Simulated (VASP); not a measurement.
# NaF (Fm-3m) in VASP: single point with PBE

Aim: the single point of NaF with PBE.

Everything below comes from runs of VASP 6.6.1. Logs are shortened: lines on timing, memory, paths and dates and some standing lists are left out, and cuts for length are marked.

## Step 1: The cell of the first run

Symmetry: Fm-3m, No. 225, cubic system. Conventional cell: a = 4.701 Å, b = 4.701 Å, c = 4.701 Å, α = 90.00°, β = 90.00°, γ = 90.00°. Within 3.1 Å of Na (site symmetry m-3m) lie 6 F at 2.35 Å. F (site symmetry m-3m) has 6 Na at 2.35 Å within 3.1 Å.

## Step 2: Single point, PBE

File INCAR:

```
PREC = Accurate
ENCUT = 600
EDIFF = 1E-6
ISMEAR = 0
SIGMA = 0.02
LREAL = False
LASPH = True
NELM = 120
ALGO = Normal
ISIF = 2
LWAVE = False
LCHARG = False
GGA = PE
NBANDS = 14
GGA_COMPAT = False
```

File KPOINTS:

```
Automatic mesh
0
Gamma
  8 8 8
```

File POSCAR:

```
NaF
1.0
    0.0000000000      2.3505480302      2.3505480302
    2.3505480302      0.0000000000      2.3505480302
    2.3505480302      2.3505480302      0.0000000000
Na F
1 1
Direct
    0.0000000000      0.0000000000      0.0000000000
    0.5000000000      0.5000000000      0.5000000000
```

Potentials or basis: VASP PAW PBE potentials, release 64 (Na_pv, F).

The run is started by

```console
cat potpaw_PBE.64/Na_pv/POTCAR potpaw_PBE.64/F/POTCAR > POTCAR
mpirun -np 1 vasp_std > vasp.out
```

OUTCAR:

```text
PREC = Accurate
   ENCUT = 600
   EDIFF = 1E-6
   ISMEAR = 0
   LREAL = False
   LASPH = True
   NELM = 120
   ISIF = 2
   GGA = PE

 ion  position               nearest neighbor table
   1  0.000  0.000  0.000-
   2  0.500  0.500  0.500-

  LATTYP: Found a face centered cubic cell.
 ALAT       =     4.7010960604

  Lattice vectors:

 A1 = (   0.0000000000,   2.3505480302,   2.3505480302)
 A2 = (   2.3505480302,   0.0000000000,   2.3505480302)
 A3 = (   2.3505480302,   2.3505480302,   0.0000000000)

Analysis of symmetry for initial positions (statically):
=====================================================================
 Subroutine PRICEL returns:
 Original cell was already a primitive cell.

 Routine SETGRP: Setting up the symmetry group for a
 face centered cubic supercell.

 Subroutine GETGRP returns: Found 48 space group operations
 (whereof 48 operations were pure point group operations)
 out of a pool of 48 trial point group operations.

The static configuration has the point symmetry O_h .

Analysis of symmetry for dynamics (positions and initial velocities):
=====================================================================
 Subroutine PRICEL returns:
 Original cell was already a primitive cell.

 Routine SETGRP: Setting up the symmetry group for a
 face centered cubic supercell.

 Subroutine GETGRP returns: Found 48 space group operations
 (whereof 48 operations were pure point group operations)
 out of a pool of 48 trial point group operations.

The dynamic configuration has the point symmetry O_h .

 Subroutine INISYM returns: Found 48 space group operations
 (whereof 48 operations are pure point group operations),
 and found     1 'primitive' translations

----------------------------------------------------------------------------------------

                                     Primitive cell

  volume of cell :      25.9739

  direct lattice vectors                    reciprocal lattice vectors
     0.000000000  2.350548030  2.350548030    -0.212716351  0.212716351  0.212716351
     2.350548030  0.000000000  2.350548030     0.212716351 -0.212716351  0.212716351
     2.350548030  2.350548030  0.000000000     0.212716351  0.212716351 -0.212716351

  length of vectors
     3.324176903  3.324176903  3.324176903     0.368435528  0.368435528  0.368435528

  position of ions in fractional coordinates (direct lattice)
     0.000000000  0.000000000  0.000000000
     0.500000000  0.500000000  0.500000000

  ion indices of the primitive-cell ions
   primitive index   ion index
                 1           1
                 2           2

----------------------------------------------------------------------------------------

 KPOINTS: Automatic mesh

Automatic generation of k-mesh.
 Grid dimensions read from file:
 generate k-points for:    8    8    8

 Generating k-lattice:

  Cartesian coordinates                     Fractional coordinates (reciprocal lattice)
    -0.026589544  0.026589544  0.026589544     0.125000000  0.000000000  0.000000000
     0.026589544 -0.026589544  0.026589544     0.000000000  0.125000000  0.000000000
     0.026589544  0.026589544 -0.026589544     0.000000000  0.000000000  0.125000000

  Length of vectors
     0.046054441  0.046054441  0.046054441

  Shift w.r.t. Gamma in fractional coordinates (k-lattice)
     0.000000000  0.000000000  0.000000000

 Subroutine IBZKPT returns following result:
 ===========================================

 Found     29 irreducible k-points:

 Following reciprocal coordinates:
            Coordinates               Weight
  0.000000  0.000000  0.000000      1.000000
  0.125000  0.000000  0.000000      8.000000
  0.250000  0.000000  0.000000      8.000000
  0.375000  0.000000  0.000000      8.000000
  0.500000  0.000000  0.000000      4.000000
  0.125000  0.125000  0.000000      6.000000
[... 16 lines left out ...]
  0.500000  0.250000  0.125000     48.000000
 -0.375000  0.250000  0.125000     24.000000
 [... further k-points ...]
   k-points           NKPTS =     29   k-points in BZ     NKDIM =     29   number of bands    NBANDS=     14
   number of dos      NEDOS =    301   number of ions     NIONS =      2
   total plane-waves  NPLWV =  21952
   dimension x,y,z NGX =    28 NGY =   28 NGZ =   28
   dimension x,y,z NGXF=    56 NGYF=   56 NGZF=   56
   ions per type =               1   1
   NGX,Y,Z   is equivalent  to a cutoff of  14.00, 14.00, 14.00 a.u.
   NGXF,Y,Z  is equivalent  to a cutoff of  28.01, 28.01, 28.01 a.u.
 SYSTEM =  unknown system
   PREC   = accura    normal or accurate (medium, high low for compatibility)
   ISTART =      0    job   : 0-new  1-cont  2-samecut
   ICHARG =      2    charge: 1-file 2-atom 10-const
   ISPIN  =      1    spin polarized calculation?
   LNONCOLLINEAR =      F non collinear calculations
   LSORBIT =      F    spin-orbit coupling
   LASPH  =      T    aspherical Exc in radial PAW
   ENCUT  =  600.0 eV  44.10 Ry    6.64 a.u.   6.64  6.64  6.64*2*pi/ulx,y,z
   NELM   =    120;   NELMIN=  2; NELMDL= -5     # of ELM steps
   EDIFF  = 0.1E-05   stopping-criterion for ELM
   LREAL  =      F    real-space projection
   EDIFFG = 0.1E-04   stopping-criterion for IOM
   NSW    =      0    number of steps for IOM
   IBRION =     -1    ionic relax: 0-MD 1-quasi-New 2-CG
   NFREE  =      0    steps in history (QN), initial steepest desc. (CG)
   ISIF   =      2    stress and relaxation
   ISYM   =      2    0-nonsym 1-usesym 2-fastsym
   POTIM  = 0.5000    time-step for ionic-motion
   TEBEG  =    0.0;   TEEND  =   0.0 temperature during run
   PSTRESS=    0.0 pullay stress
   NELECT =      14.0000    total number of electrons
   NUPDOWN=      -1.0000    fix difference up-down
   EMIN   =  10.00;   EMAX   =-10.00  energy-range for DOS
   EFERMI =   0.00;   METHOD = LEGACY
   ISMEAR =     0;   SIGMA  =   0.02  broadening in eV -4-tet -1-fermi 0-gaus
   EFERMI_NEDOS =   21; number of points for ismear=-14 and -15
   IALGO  =     38    algorithm
   IMIX   =      4    mixing-type and parameters
     AMIX     =   0.40;   BMIX     =  1.00
     AMIX_MAG =   1.60;   BMIX_MAG =  1.00
  volume/ion in A,a.u.               =      12.99        87.64
  Fermi-wavevector in a.u.,A,eV,Ry     =   1.332309  2.517699 24.150994  1.775048
  Thomas-Fermi vector in A             =   2.461254
   LORBIT       =      0    0 simple, 1 ext, 2 COOP (PROOUT), +10 PAW based schemes
   GGA     = PE    functional components
   LHFCALC =     F    Hartree Fock is set to
   AEXX    =    0.0000 exact exchange contribution
   IVDW    =     0    specifies the selected vdW correction
   LEPSILON=     F    determine dielectric tensor
   LRPA    =     F    only Hartree local field effects (RPA)
 non-spin polarized calculation
 Gauss-broadening in eV      SIGMA  =   0.02
  energy-cutoff  :      600.00
  volume of cell :       25.97
 maximum number of plane-waves:       893
   NGX = 13   NGY = 13   NGZ = 13

 number of electron      14.0000002 magnetization

 Free energy of the ion-electron system (eV)
  ---------------------------------------------------
  ext. energy  EPLUGINS =         0.00000000
  ---------------------------------------------------
  free energy    TOTEN  =        -8.57122343 eV

  energy without entropy =       -8.57122343  energy(sigma->0) =       -8.57122343

 E-fermi :  -2.0947     XC(G=0):  -8.9510

 val. band max:       -2.2681815482   @ k =   0.0000   0.0000   0.0000
 cond. band min:       3.8062725452   @ k =   0.0000   0.0000   0.0000
 fundamental gap:      6.0744540934
 Fermi energy:        -2.0947157352

 k-point     1 :       0.0000    0.0000    0.0000
  band No.  band energies     occupation
      1     -21.3720      2.00000
      2     -21.3441      2.00000
      3     -21.3441      2.00000
      4     -21.3441      2.00000
      5      -2.2682      2.00000
      6      -2.2682      2.00000
      7      -2.2682      2.00000
      8       3.8063      0.00000
      9      16.4010      0.00000
     10      16.4010      0.00000
     11      16.4010      0.00000
     12      19.1793      0.00000
     13      21.3052      0.00000
     14      21.3052      0.00000

 k-point     2 :       0.1250    0.0000    0.0000
  band No.  band energies     occupation
      1     -21.6334      2.00000
      2     -21.3457      2.00000
      3     -21.3457      2.00000
      4     -21.0647      2.00000
      5      -2.5473      2.00000
      6      -2.3030      2.00000
      7      -2.3030      2.00000
      8       4.3362      0.00000
      9      14.6899      0.00000
     10      16.6204      0.00000
     11      16.6204      0.00000
     12      20.6912      0.00000
     13      20.6912      0.00000
     14      20.9649      0.00000

 k-point     3 :       0.2500    0.0000    0.0000
  band No.  band energies     occupation
      1     -21.8536      2.00000
      2     -21.3496      2.00000
      3     -21.3496      2.00000
      4     -20.8007      2.00000
      5      -3.1139      2.00000
      6      -2.3861      2.00000
      7      -2.3861      2.00000
      8       5.6237      0.00000
      9      12.6025      0.00000
     10      17.0900      0.00000
     11      17.0900      0.00000
     12      20.0161      0.00000
     13      20.0161      0.00000
     14      21.4358      0.00000
[... 324 lines left out ...]
 k-point    23 :       0.5000    0.2500    0.1250
  band No.  band energies     occupation
      1     -21.8839      2.00000
      2     -21.3882      2.00000
      3     -21.3649      2.00000
      4     -20.7000      2.00000
      5      -3.4333      2.00000
      6      -2.7382      2.00000
      7      -2.5448      2.00000
      8       8.0787      0.00000
      9      11.0482      0.00000
     10      14.6800      0.00000
     11      16.5126      0.00000
     12      18.8493      0.00000
     13      20.8343      0.00000
     14      24.7600      0.00000

 k-point    24 :      -0.3750    0.2500    0.1250
  band No.  band energies     occupation
      1     -21.8995      2.00000
      2     -21.3910      2.00000
      3     -21.3709      2.00000
      4     -20.6700      2.00000
      5      -3.5014      2.00000
      6      -2.8099      2.00000
      7      -2.5810      2.00000
      8       9.2378      0.00000
      9      10.1042      0.00000
     10      14.4054      0.00000
     11      16.2071      0.00000
     12      19.4075      0.00000
     13      20.4298      0.00000
     14      25.0428      0.00000

 [... further k-points ...]

------------------------ aborting loop because EDIFF is reached ----------------------------------------

  FORCE on cell =-STRESS in cart. coord.  units (eV):
  Direction    XX          YY          ZZ          XY          YZ          ZX
  --------------------------------------------------------------------------------------
  -------------------------------------------------------------------------------------
  Total       -0.0411676     -0.0411676     -0.0411676      0.0000000      0.0000000      0.0000000
  in kB       -2.5393889     -2.5393889     -2.5393889      0.0000000      0.0000000      0.0000000
  external PRESSURE =      -2.5393889 kB  Pullay stress =       0.0000000 kB

 VOLUME and BASIS-vectors are now :
 -----------------------------------------------------------------------------
  energy-cutoff  :      600.00
  volume of cell :       25.97
      direct lattice vectors                 reciprocal lattice vectors
     0.000000000  2.350548030  2.350548030    -0.212716351  0.212716351  0.212716351
     2.350548030  0.000000000  2.350548030     0.212716351 -0.212716351  0.212716351
     2.350548030  2.350548030  0.000000000     0.212716351  0.212716351 -0.212716351

 POSITION                                       TOTAL-FORCE (eV/Angst)
 -----------------------------------------------------------------------------------
      0.00000      0.00000      0.00000        -0.000000     -0.000000      0.000000
      2.35055      2.35055      2.35055         0.000000      0.000000     -0.000000
 -----------------------------------------------------------------------------------
    total drift:                                0.000000      0.000000      0.000000

  FREE ENERGIE OF THE ION-ELECTRON SYSTEM (eV)
  ---------------------------------------------------
  free  energy   TOTEN  =        -8.5712234256 eV

  energy  without entropy=       -8.5712234256  energy(sigma->0) =       -8.57122343
```

Wall time 8.7 s (1 thread of Intel Xeon (Emerald Rapids), shared host); peak memory 0.15 GiB.

Results:

```
Free energy            : -8.5712 eV
Pressure               : -0.3 GPa
Band gap on the k mesh : 6.07 eV
```
